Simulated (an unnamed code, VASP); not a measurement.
As: VASP beside the unnamed code

File INCAR:

```
SYSTEM = As
PREC = Accurate
ENCUT = 500
EDIFF = 1E-6
ISMEAR = -1
SIGMA = 0.05
LREAL = .FALSE.
LASPH = .TRUE.
NELM = 120
ALGO = Normal
ISIF = 2
LWAVE = .FALSE.
LCHARG = .FALSE.
NBANDS = 12
GGA_COMPAT = .FALSE.
```

KPOINTS

```
regular mesh
0
G
  11 11 11
  0 0 0
```

File POSCAR:

```
As
1.0
    1.8798913382      1.0853557701      3.3295843998
   -1.8798913382      1.0853557701      3.3295843998
    0.0000000000     -2.1707115403      3.3295843998
As
2
Direct
    0.7695292492      0.7695292492      0.7695292492
    0.2304707508      0.2304707508      0.2304707508
```

Input for the unnamed code:

```yaml
crystal:
  lattice:
    - [1.8798913382, 1.0853557701, 3.3295843998]
    - [-1.8798913382, 1.0853557701, 3.3295843998]
    - [0.0, -2.1707115403, 3.3295843998]
  atoms:
    - { symbol: As, position: [0.7695292492, 0.7695292492, 0.7695292492] }
    - { symbol: As, position: [0.2304707508, 0.2304707508, 0.2304707508] }
kpoints:
  mp_grid: { grid: [11, 11, 11] }
scf:
  occupations: { method: fermi_dirac, width: 0.05 }
hamiltonian:
  xc: lda
  pseudopotentials: { kind: paw }
output:
  forces: true
  stress: true
  eigenvalues: true
```

Alike in both runs: task single point; functional LDA; k mesh 11 × 11 × 11; occupations fermi-dirac, width 0.05 eV; no spin polarisation.

|  | VASP | unnamed code |
| --- | --- | --- |
| version | VASP 6.6.1 | unnamed code |
| potentials or method | VASP PAW LDA potentials, release 64 (As) | PAW with the unnamed code's default frozen-core files, scalar-relativistic |
| plane-wave cutoff (eV) | 500 | 420 |
| valence electrons in the cell | 10 | 30 |

```tsv
	VASP	unnamed code	unnamed code less VASP
pressure (GPa)	0.5	0.0	-0.45
traceless stress, the component that is largest in VASP (GPa)	-0.12	0.00	+0.115
rms of the force components (eV/Å)	0.039	0.002	-0.0372
```

LDA's correlation is that of Perdew and Zunger in VASP and of Perdew and Wang (1992) in the unnamed code. Atom by atom the forces differ by 0.037 eV/Å (rms over components). VASP's potentials hold 10 valence electrons a cell and the unnamed code's 30, so a difference there can come from the potentials and not from the codes.

Time and hardware:

|  | VASP | unnamed code |
| --- | --- | --- |
| wall time | not given | 5.4 s |
| run on | 1 core | 1 thread |
| processor | Intel Xeon 8259CL | Arm Neoverse V1 |
| launch command | `mpirun -np 1 vasp_std > vasp.out` | `dft run input.yaml --threads 1 --pin off --max-ram 3072MiB --backend cpu --events-out ev --progress --plain --runs-dir out` |

Each run was timed once on a host shared with other jobs, which can slow it. A time includes anything else that the run computed. The unnamed code was a development build. These times show the scale of the cost.
